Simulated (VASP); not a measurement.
Runs of VASP 6.6.1 on Ti. The structure is that of space group Im-3m (No. 229), or close to it. The cells are those of the table. This isn't the form of Ti at room conditions, which is hcp.

| cell | k mesh | gap on the mesh (eV) | pressure (GPa) |
| --- | --- | --- | --- |
| a = 2.883 Å, angles 109.5°, 1 atom | 18 × 18 × 18 | none | (a) |
| a = 2.951 Å, angles 109.5°, 1 atom | 18 × 18 × 18 | none | -11.6 |
| a = 2.883 Å, angles 109.5°, 1 atom | 8 × 8 × 8 | none | -6.8 |
| a = 2.951 Å, angles 109.5°, 1 atom | 8 × 8 × 8 | none | -11.8 |

Alike in all rows: task single point; level PBE; potentials or basis VASP PAW PBE potentials, release 64 (Ti_sv); no spin polarisation; cutoff (eV) 500; smearing gaussian 0.1 eV.

Problem. Fill in the values left out.

Solution. (a) -6.6.

Caveats: the cell stands under tension.

A gap of «none» marks levels without a gap at the run's occupations.

Run times: 4 timed runs behind this (PBE single point) took 5 to 24 s of wall time each, on one MPI rank of Intel Xeon Platinum 8259CL (Skylake/Cascade Lake). Launch command: `mpirun -np 1 vasp_std > vasp.out`. The hosts were shared, so the times are rough.
